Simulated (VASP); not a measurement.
# LaBiOF (P1) in VASP: notebook

The runs below take LaBiOF through single point, with PBE.

Everything below comes from runs of VASP 6.6.1. Logs are shortened: lines on timing, memory, paths and dates and some standing lists are left out, and cuts for length are marked.

## (1) The cell of the first run

The typed cell holds 8 atoms: a = 3.923 Å, b = 3.949 Å, c = 14.151 Å, α = 89.86°, β = 89.99°, γ = 89.95°.

## (2) Single point, PBE

INCAR reads:

```
SYSTEM = LaBiOF
PREC = Accurate
ENCUT = 520
EDIFF = 1E-6
ISMEAR = 1
SIGMA = 0.001
LREAL = .FALSE.
LASPH = .TRUE.
NELM = 100
ALGO = Normal
ISIF = 2
LWAVE = .FALSE.
LCHARG = .FALSE.
GGA = PE
NBANDS = 49
ISYM = 0
```

KPOINTS reads:

```
Automatic mesh
0
G
  4 4 1
  0 0 0
```

POSCAR reads:

```
LaBiOF
1.0
    2.7747550000      2.7725170000     -0.0002050000
    2.7932070000     -2.7909690000     -0.0047500000
    0.0125630000     -0.0115220000    -14.1509280000
O Bi F La
2 2 2 2
Direct
    0.2627260266      0.2458648045      0.0009831358
    0.7551812590      0.7534519692      0.9951214713
    0.2669290814      0.7580144180      0.9138755219
    0.7455375644      0.2409640347      0.0942041812
    0.2565539204      0.2386731258      0.5018929295
    0.7470484137      0.7414335096      0.4975252539
    0.2444610213      0.7322921975      0.6007216981
    0.7378569015      0.2471847324      0.3985312915
```

Potentials or basis: VASP PAW PBE potentials, release 64 (O, Bi_d, F, La).

Command:

```
> cat potpaw_PBE.64/O/POTCAR potpaw_PBE.64/Bi_d/POTCAR potpaw_PBE.64/F/POTCAR potpaw_PBE.64/La/POTCAR > POTCAR
> mpirun -np 1 vasp_std > vasp.out
```

OUTCAR:

```text
SYSTEM = LaBiOF
   PREC = Accurate
   ENCUT = 520
   EDIFF = 1E-6
   ISMEAR = 1
   LREAL = .FALSE.
   LASPH = .TRUE.
   NELM = 100
   ISIF = 2
   GGA = PE
   ISYM = 0

 ion  position               nearest neighbor table
   1  0.263  0.246  0.001-   3 2.29   4 2.31   3 2.37   4 2.42
   2  0.755  0.753  0.995-   3 2.23   3 2.31   4 2.38   4 2.46
   3  0.267  0.758  0.914-   2 2.23   1 2.29   2 2.31   1 2.37   4 3.70   4 3.76   4 3.79   4 3.85

   4  0.746  0.241  0.094-   1 2.31   2 2.38   1 2.42   2 2.46   3 3.70   3 3.76   3 3.79   3 3.85

   5  0.257  0.239  0.502-   8 2.39   7 2.40   7 2.44   8 2.51
   6  0.747  0.741  0.498-   8 2.41   8 2.44   7 2.44   7 2.45
   7  0.244  0.732  0.601-   5 2.40   6 2.44   5 2.44   6 2.45
   8  0.738  0.247  0.399-   5 2.39   6 2.41   6 2.44   5 2.51

IMPORTANT INFORMATION: All symmetrisations will be switched off!
NOSYMM: (Re-)initialisation of all symmetry stuff for point group C_1.

----------------------------------------------------------------------------------------

                                     Primitive cell

  volume of cell :     219.1759

  direct lattice vectors                    reciprocal lattice vectors
     2.774755000  2.772517000 -0.000205000     0.180196581  0.180341054  0.000013138
     2.793207000 -2.790969000 -0.004750000     0.179005502 -0.179149975  0.000304787
     0.012563000 -0.011522000-14.150928000    -0.000062697  0.000057522 -0.070666846

  length of vectors
     3.922513973  3.948611891 14.150938267     0.254938628  0.253254370  0.070666897

  position of ions in fractional coordinates (direct lattice)
     0.262726027  0.245864805  0.000983136
     0.755181259  0.753451969  0.995121471
     0.266929081  0.758014418  0.913875522
     0.745537564  0.240964035  0.094204181
     0.256553920  0.238673126  0.501892930
     0.747048414  0.741433510  0.497525254
     0.244461021  0.732292198  0.600721698
     0.737856902  0.247184732  0.398531291

  ion indices of the primitive-cell ions
   primitive index   ion index
                 1           1
                 2           2
                 3           3
                 4           4
                 5           5
                 6           6
                 7           7
                 8           8

----------------------------------------------------------------------------------------

 KPOINTS: Automatic mesh

Automatic generation of k-mesh.
 Grid dimensions read from file:
 generate k-points for:    4    4    1

 Generating k-lattice:

  Cartesian coordinates                     Fractional coordinates (reciprocal lattice)
     0.045049145  0.045085263  0.000003285     0.250000000 -0.000000000 -0.000000000
     0.044751376 -0.044787494  0.000076197     0.000000000  0.250000000  0.000000000
    -0.000062697  0.000057522 -0.070666846     0.000000000  0.000000000  1.000000000

  Length of vectors
     0.063734657  0.063313593  0.070666897

  Shift w.r.t. Gamma in fractional coordinates (k-lattice)
     0.000000000  0.000000000  0.000000000

 Subroutine IBZKPT returns following result:
 ===========================================

 Found     10 irreducible k-points:

 Following reciprocal coordinates:
            Coordinates               Weight
  0.000000  0.000000  0.000000      1.000000
  0.250000 -0.000000 -0.000000      2.000000
  0.500000 -0.000000 -0.000000      1.000000
  0.000000  0.250000  0.000000      2.000000
  0.250000  0.250000  0.000000      2.000000
  0.500000  0.250000  0.000000      2.000000
 -0.250000  0.250000  0.000000      2.000000
  0.000000  0.500000  0.000000      1.000000
  0.250000  0.500000  0.000000      2.000000
  0.500000  0.500000  0.000000      1.000000
   k-points           NKPTS =     10   k-points in BZ     NKDIM =     10   number of bands    NBANDS=     49
   number of dos      NEDOS =    301   number of ions     NIONS =      8
   total plane-waves  NPLWV =  97200
   dimension x,y,z NGX =    30 NGY =   30 NGZ =  108
   dimension x,y,z NGXF=    60 NGYF=   60 NGZF=  216
   ions per type =               2   2   2   2
   NGX,Y,Z   is equivalent  to a cutoff of  12.71, 12.63, 12.69 a.u.
   NGXF,Y,Z  is equivalent  to a cutoff of  25.43, 25.26, 25.38 a.u.
 SYSTEM =  LaBiOF
   PREC   = accura    normal or accurate (medium, high low for compatibility)
   ISTART =      0    job   : 0-new  1-cont  2-samecut
   ICHARG =      2    charge: 1-file 2-atom 10-const
   ISPIN  =      1    spin polarized calculation?
   LNONCOLLINEAR =      F non collinear calculations
   LSORBIT =      F    spin-orbit coupling
   LASPH  =      T    aspherical Exc in radial PAW
   ENCUT  =  520.0 eV  38.22 Ry    6.18 a.u.   7.29  7.34 26.31*2*pi/ulx,y,z
   NELM   =    100;   NELMIN=  2; NELMDL= -5     # of ELM steps
   EDIFF  = 0.1E-05   stopping-criterion for ELM
   LREAL  =      F    real-space projection
   EDIFFG = 0.1E-04   stopping-criterion for IOM
   NSW    =      0    number of steps for IOM
   IBRION =     -1    ionic relax: 0-MD 1-quasi-New 2-CG
   NFREE  =      0    steps in history (QN), initial steepest desc. (CG)
   ISIF   =      2    stress and relaxation
   ISYM   =      0    0-nonsym 1-usesym 2-fastsym
   POTIM  = 0.5000    time-step for ionic-motion
   TEBEG  =    0.0;   TEEND  =   0.0 temperature during run
   PSTRESS=    0.0 pullay stress
   NELECT =      78.0000    total number of electrons
   NUPDOWN=      -1.0000    fix difference up-down
   EMIN   =  10.00;   EMAX   =-10.00  energy-range for DOS
   EFERMI =   0.00;   METHOD = LEGACY
   ISMEAR =     1;   SIGMA  =   0.00  broadening in eV -4-tet -1-fermi 0-gaus
   EFERMI_NEDOS =   21; number of points for ismear=-14 and -15
   IALGO  =     38    algorithm
   IMIX   =      4    mixing-type and parameters
     AMIX     =   0.40;   BMIX     =  1.00
     AMIX_MAG =   1.60;   BMIX_MAG =  1.00
  volume/ion in A,a.u.               =      27.40       184.88
  Fermi-wavevector in a.u.,A,eV,Ry     =   1.160136  2.192338 18.312281  1.345915
  Thomas-Fermi vector in A             =   2.296721
   LORBIT       =      0    0 simple, 1 ext, 2 COOP (PROOUT), +10 PAW based schemes
   GGA     = PE    functional components
   LHFCALC =     F    Hartree Fock is set to
   AEXX    =    0.0000 exact exchange contribution
   IVDW    =     0    specifies the selected vdW correction
   LEPSILON=     F    determine dielectric tensor
   LRPA    =     F    only Hartree local field effects (RPA)
 non-spin polarized calculation
 Methfessel and Paxton  Order N= 1 SIGMA  =   0.00
  energy-cutoff  :      520.00
  volume of cell :      219.18
 maximum number of plane-waves:      5919
 NGX is ok and might be reduce to    30
   NGX = 15   NGY = 15   NGZ = 53

 number of electron      78.0000012 magnetization

 Free energy of the ion-electron system (eV)
  ---------------------------------------------------
  ext. energy  EPLUGINS =         0.00000000
  ---------------------------------------------------
  free energy    TOTEN  =       -41.91860673 eV

  energy without entropy =      -41.91861397  energy(sigma->0) =      -41.91860914

 E-fermi :   5.5143     XC(G=0):  -8.6191

 val. band max:        5.5101988726   @ k =   0.5000   0.2500   0.0000
 cond. band min:       5.5151792665   @ k =   0.2500   0.2500   0.0000
 fundamental gap:      0.0049803939
 Fermi energy:         5.5143373841

 k-point     1 :       0.0000    0.0000    0.0000
  band No.  band energies     occupation
      1     -28.9014      2.00000
      2     -28.6775      2.00000
      3     -22.0623      2.00000
      4     -21.7652      2.00000
      5     -18.7276      2.00000
      6     -18.5473      2.00000
[... 41 lines left out ...]
     48       6.4030      0.00000
     49       6.4579      0.00000

 k-point     2 :       0.2500   -0.0000   -0.0000
  band No.  band energies     occupation
      1     -28.8337      2.00000
      2     -28.6728      2.00000
      3     -22.0802      2.00000
      4     -21.8768      2.00000
      5     -18.7079      2.00000
      6     -18.5754      2.00000
[... 41 lines left out ...]
     48       6.3639      0.00000
     49       6.4373      0.00000

 k-point     3 :       0.5000   -0.0000   -0.0000
  band No.  band energies     occupation
      1     -28.7258      2.00000
      2     -28.7069      2.00000
      3     -22.0592      2.00000
      4     -22.0303      2.00000
      5     -18.6740      2.00000
      6     -18.6419      2.00000
[... 41 lines left out ...]
     48       6.3826      0.00000
     49       6.4503      0.00000

 k-point     4 :       0.0000    0.2500    0.0000
  band No.  band energies     occupation
      1     -28.8322      2.00000
      2     -28.6712      2.00000
      3     -22.0926      2.00000
      4     -21.8912      2.00000
      5     -18.7092      2.00000
      6     -18.5788      2.00000
[... 41 lines left out ...]
     48       6.3541      0.00000
     49       6.3991      0.00000

 k-point     5 :       0.2500    0.2500    0.0000
  band No.  band energies     occupation
      1     -28.7731      2.00000
      2     -28.6572      2.00000
      3     -22.1226      2.00000
      4     -21.9836      2.00000
      5     -18.7033      2.00000
      6     -18.6130      2.00000
[... 41 lines left out ...]
     48       6.3490      0.00000
     49       6.4111      0.00000

 k-point     6 :       0.5000    0.2500    0.0000
  band No.  band energies     occupation
      1     -28.6857      2.00000
      2     -28.6699      2.00000
      3     -22.1266      2.00000
      4     -22.1051      2.00000
      5     -18.6918      2.00000
      6     -18.6703      2.00000
[... 41 lines left out ...]
     48       6.3371      0.00000
     49       6.3931      0.00000

 k-point     7 :      -0.2500    0.2500    0.0000
  band No.  band energies     occupation
      1     -28.7730      2.00000
      2     -28.6573      2.00000
      3     -22.1221      2.00000
      4     -21.9842      2.00000
      5     -18.7032      2.00000
      6     -18.6131      2.00000
[... 41 lines left out ...]
     48       6.3482      0.00000
     49       6.4114      0.00000

 k-point     8 :       0.0000    0.5000    0.0000
  band No.  band energies     occupation
      1     -28.7223      2.00000
      2     -28.7042      2.00000
      3     -22.0841      2.00000
      4     -22.0586      2.00000
      5     -18.6682      2.00000
      6     -18.6504      2.00000
[... 41 lines left out ...]
     48       6.3657      0.00000
     49       6.3821      0.00000

 k-point     9 :       0.2500    0.5000    0.0000
  band No.  band energies     occupation
      1     -28.6838      2.00000
      2     -28.6686      2.00000
      3     -22.1391      2.00000
      4     -22.1191      2.00000
      5     -18.6856      2.00000
      6     -18.6747      2.00000
[... 41 lines left out ...]
     48       6.3372      0.00000
     49       6.3950      0.00000

 k-point    10 :       0.5000    0.5000    0.0000
  band No.  band energies     occupation
      1     -28.6441      2.00000
      2     -28.6327      2.00000
      3     -22.1947      2.00000
      4     -22.1828      2.00000
      5     -18.7092      2.00000
      6     -18.7022      2.00000
[... 41 lines left out ...]
     48       6.2999      0.00000
     49       6.3552      0.00000

------------------------ aborting loop because EDIFF is reached ----------------------------------------

  FORCE on cell =-STRESS in cart. coord.  units (eV):
  Direction    XX          YY          ZZ          XY          YZ          ZX
  --------------------------------------------------------------------------------------
  -------------------------------------------------------------------------------------
  Total        3.0467350      3.1442690      1.2571755      0.6189177      0.4033757     -0.2796326
  in kB       22.2716542     22.9846284      9.1899616      4.5242926      2.9486793     -2.0441161
  external PRESSURE =      18.1487481 kB  Pullay stress =       0.0000000 kB

 VOLUME and BASIS-vectors are now :
 -----------------------------------------------------------------------------
  energy-cutoff  :      520.00
  volume of cell :      219.18
      direct lattice vectors                 reciprocal lattice vectors
     2.774755000  2.772517000 -0.000205000     0.180196581  0.180341054  0.000013138
     2.793207000 -2.790969000 -0.004750000     0.179005502 -0.179149975  0.000304787
     0.012563000 -0.011522000-14.150928000    -0.000062697  0.000057522 -0.070666846

 POSITION                                       TOTAL-FORCE (eV/Angst)
 -----------------------------------------------------------------------------------
      1.41576      0.04220     -0.01513         0.005984     -0.181169      0.020110
      4.21249     -0.02057    -14.08563         0.100338      0.173998     -0.277891
      2.86943     -1.38606    -12.93584        -0.203615     -0.047479      0.830667
      2.74293      1.39341     -1.33437         0.097358      0.055508     -0.623252
      1.38484      0.03939     -7.10344        -0.255713     -0.140261     -0.008310
      4.15010     -0.00385     -7.04412         0.028937     -0.068973     -0.042879
      2.73131     -1.37295     -8.50430         0.117160     -0.066217     -1.833225
      2.74282      1.35124     -5.64091         0.109551      0.274593      1.934780
 -----------------------------------------------------------------------------------
    total drift:                               -0.000253     -0.000513     -0.001581

  FREE ENERGIE OF THE ION-ELECTRON SYSTEM (eV)
  ---------------------------------------------------
  free  energy   TOTEN  =       -41.9186067274 eV

  energy  without entropy=      -41.9186139748  energy(sigma->0) =      -41.91860914
```

It took 2.1 min on 1 thread of Intel Xeon 6975P-C (Granite Rapids), shared host; peak memory 0.36 GiB.

What came out:

| Item | Value |
| --- | --- |
| Free energy | -41.9186 eV |
| Pressure | 1.8 GPa |
| Largest force | 1.957 eV/Å |
| Band gap on the k mesh | zero (bands 39 and 40 overlap by 0.85 eV) |

Forces in eV/Å, atoms in the order of the input:
```
O    0.006 -0.181  0.020
O    0.100  0.174 -0.278
Bi  -0.204 -0.047  0.831
Bi   0.097  0.056 -0.623
F   -0.256 -0.140 -0.008
F    0.029 -0.069 -0.043
La   0.117 -0.066 -1.833
La   0.110  0.275  1.935
```

Stress tensor (GPa, compression positive):
```
 2.23  0.45 -0.20
 0.45  2.30  0.29
-0.20  0.29  0.92
```

Caveat: the k points lie up to 0.44 Å⁻¹ apart, too coarse for converged energies and pressures of a metal; spin-orbit coupling is left out, which moves the levels of the heavy elements; forces of over 1 eV/Å act on the atoms, so gaps and moduli don't describe the material at rest.

## (3) Single point, PBE

INCAR reads:

```
SYSTEM = LaBiOF
PREC     = Accurate       ! precision mode
ENCUT    = 520            ! plane-wave cutoff, eV
EDIFF    = 1E-6           ! SCF threshold, eV
ISMEAR   = 1              ! smearing method
SIGMA    = 0.001          ! smearing width, eV
LREAL    = .FALSE.        ! projectors in reciprocal space
LASPH    = .TRUE.         ! aspherical terms in the spheres
NELM     = 100            ! most SCF steps
ALGO     = Normal         ! electronic algorithm
ISIF     = 2              ! what is computed and relaxed
LWAVE    = .FALSE.        ! write WAVECAR
LCHARG   = .TRUE.         ! write CHGCAR
GGA      = PE             ! functional
LELF     = .TRUE.         ! ELF
LVHAR    = .TRUE.       
ISYM     = 0            
NBANDS   = 49             ! bands
```

KPOINTS reads:

```
regular mesh
0
G
  4 4 1
  0 0 0
```

POSCAR reads:

```
LaBiOF
1.0
    2.7747550000      2.7725170000     -0.0002050000
    2.7932070000     -2.7909690000     -0.0047500000
    0.0125630000     -0.0115220000    -14.1509280000
O Bi F La
2 2 2 2
Direct
    0.2631998142      0.2494656201      0.0007070973
    0.7553041571      0.7531848252      0.9949763390
    0.2674554465      0.7586123779      0.9136558226
    0.7447762297      0.2404812769      0.0945989574
    0.2560707038      0.2412857454      0.5015920792
    0.7473468188      0.7405608681      0.4981196378
    0.2448437810      0.7321252603      0.6008192687
    0.7377843927      0.2465559297      0.3981786646
```

Potentials or basis: VASP PAW PBE potentials, release 64 (O, Bi_d, F, La).

Command:

```
> cat potpaw_PBE.64/O/POTCAR potpaw_PBE.64/Bi_d/POTCAR potpaw_PBE.64/F/POTCAR potpaw_PBE.64/La/POTCAR > POTCAR
> mpirun -np 1 vasp_std > vasp.out
```

Run time: 2.4 min. Hardware: 1 thread of Intel Xeon 6975P-C (Granite Rapids), shared host; peak memory 0.36 GiB.

Results (log left out):

| Item | Value |
| --- | --- |
| Free energy | -41.9358 eV |
| Pressure | 1.7 GPa |
| Largest force | 1.923 eV/Å |
| Band gap on the k mesh | zero (bands 39 and 40 overlap by 0.84 eV) |

Forces on the atoms (eV/Å):
```
O   -0.046 -0.130  0.023
O    0.132  0.148 -0.275
Bi  -0.193 -0.063  0.765
Bi   0.109  0.045 -0.569
F   -0.284 -0.099 -0.004
F    0.034 -0.075 -0.018
La   0.143 -0.097 -1.823
La   0.106  0.269  1.901
```

Stress tensor (GPa, compression positive):
```
 2.08  0.50 -0.24
 0.50  2.14  0.32
-0.24  0.32  0.78
```

Levels at points of the mesh, in eV from the Fermi level:
| k point | band 35 | band 36 | band 37 | band 38 | band 39 | band 40 | band 41 | band 42 | band 43 | band 44 |
| --- | --- | --- | --- | --- | --- | --- | --- | --- | --- | --- |
| (0.00, 0.00, 0.00) | -3.70 | -3.51 | -1.85 | -1.31 | -0.66 | -0.61 | 0.02 | 0.39 | 0.69 | 0.74 |
| (0.50, 0.00, 0.00) | -4.40 | -4.13 | -0.54 | -0.31 | 0.23 | 0.26 | 0.31 | 0.37 | 0.66 | 0.69 |
| (0.00, 0.50, 0.00) | -4.22 | -3.95 | -0.65 | -0.38 | 0.14 | 0.18 | 0.25 | 0.31 | 0.63 | 0.68 |
| (0.50, 0.50, 0.00) | -3.27 | -3.05 | -0.92 | -0.86 | -0.60 | -0.57 | 0.45 | 0.45 | 0.73 | 0.73 |

Caveat: the k points lie up to 0.44 Å⁻¹ apart, too coarse for converged energies and pressures of a metal; spin-orbit coupling is left out, which moves the levels of the heavy elements; forces of over 1 eV/Å act on the atoms, so gaps and moduli don't describe the material at rest.
